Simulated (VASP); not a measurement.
Set up this calculation in VASP 6.6.1, as the native input.

```yaml
Task: single point
Functional: PBEsol
Dispersion: D4
Potentials_or_basis: VASP PAW PBE potentials, release 64 (Se, In_d)
Cutoff: 400 eV
k_mesh: 12 × 12 × 1
Occupations: gaussian, width 0.03 eV
Spin: no spin polarisation
Dipole_correction: yes
Further_INCAR_settings: ALGO = Normal; EDIFF = 1e-06; NBANDS = 27; NELMDL = -8
```

The structure of InSe lies in POSCAR:

```
InSe
1.0
    3.9664110406      0.0000000000      0.0000000000
   -1.9832055203      3.4350127230      0.0000000000
    0.0000000000      0.0000000000     34.5200000026
Se In
2 2
Direct
    0.6666666667      0.3333333333      0.2029569438
    0.6666666667      0.3333333333      0.3578773551
    0.3333333333      0.6666666667      0.2404390380
    0.3333333333      0.6666666667      0.3203952610
```

The input as run:

INCAR

```
PREC     = Accurate       # precision mode
ENCUT    = 400            # plane-wave cutoff, eV
EDIFF    = 1E-6           # SCF threshold, eV
ISMEAR   = 0              # smearing method
SIGMA    = 0.03           # smearing width, eV
LREAL    = False          # projectors in reciprocal space
LASPH    = True           # aspherical terms in the spheres
NELM     = 120            # most SCF steps
ALGO     = Normal         # electronic algorithm
ISIF     = 2              # what is computed and relaxed
LWAVE    = False          # write WAVECAR
LCHARG   = False          # write CHGCAR
LDIPOL   = True         
IDIPOL   = 3            
DIPOL    = 0.5 0.5 0.280
GGA      = PS             # functional
IVDW     = 13             # dispersion correction
NBANDS   = 27             # bands
GGA_COMPAT= False        
NELMDL   = -8
```

KPOINTS

```
regular mesh
0
Gamma
  12 12 1
```

Potentials or basis: VASP PAW PBE potentials, release 64 (Se, In_d).

The run is started by

```console
$ cat potpaw_PBE.64/Se/POTCAR potpaw_PBE.64/In_d/POTCAR > POTCAR
$ mpirun -np 1 vasp_std > vasp.out
```

It gave:

```json
{"Largest force": "0.020 eV/Å", "Band gap on the k mesh": "1.76 eV (least direct gap 1.84 eV)", "Dispersion energy per atom": "-0.136 eV"}
```

Caveat: the PAW data sets were made with another functional, which shifts forces and pressure a little; spin-orbit coupling is left out, which moves the levels of the heavy elements.

Run time: 5.7 min on 1 thread of Intel(R) Xeon(R) Processor (Emerald Rapids), with other jobs on the host, peak memory 0.52 GiB.
